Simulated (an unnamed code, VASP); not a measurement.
## One calculation of Zr2BiN2, two programs

```
CELL_PARAMETERS angstrom
3.86933 0.00000 0.00000
0.00000 3.86933 0.00000
0.00000 0.00000 6.25438
ATOMIC_POSITIONS crystal
Zr 0.50000 0.00000 0.54891
Zr 0.00000 0.50000 0.54891
Bi 0.00000 0.00000 0.09963
N 0.00000 0.00000 0.80017
N 0.00000 0.00000 0.44794
```

Alike in both runs: task relaxation of cell and atoms; functional PBE; k mesh 4 × 4 × 4; occupations gaussian, width 0.1 eV; no spin polarisation.

|  | VASP | unnamed code |
| --- | --- | --- |
| version | VASP 6.6.1 | unnamed code |
| potentials or method | VASP PAW PBE potentials, release 64 (Zr_sv, Bi_d, N), cutoff 600 eV | scalar-relativistic, plane waves, PAW |
| valence electrons in the cell | 49 | 49 |

VASP gave:

| Quantity | Value |
| --- | --- |
| gap on the k mesh at the Fermi level, each at its own relaxed structure (eV) | none |
| relaxed volume (Å³/atom) | 22.29 |
| relaxed cell length with the largest relative difference (Å) | 7.194 |

Problem. Estimate the unnamed code's values.

Solution. gap on the k mesh at the Fermi level, each at its own relaxed structure (eV): none; relaxed volume (Å³/atom): 22.29; relaxed cell length with the largest relative difference (Å): 7.193.

A gap of «none» marks a metal or a gap that the smearing closes.

The k mesh is coarse, so the values compare programs but aren't converged. Neither program's run includes spin-orbit coupling. Noted on VASP's run: the volume moved by over 15 %.

Time and hardware:

|  | VASP | unnamed code |
| --- | --- | --- |
| wall time | not given | 38 s |
| run on | 1 core | 1 thread |
| processor | Intel Xeon 6975P-C (Granite Rapids) | Intel Xeon Platinum 8488C (Sapphire Rapids) |
| launch command | `mpirun -np 1 vasp_std > vasp.out` | `dft run input.yaml --threads 1 --pin off --max-ram 2560MiB --backend cpu --events-out ev --progress --plain --runs-dir out` |

Each run was timed once on a shared host, so it is rough. The unnamed code's time covers its whole relaxation, of 10 steps. The unnamed code was a development build. These times show the scale of the cost.
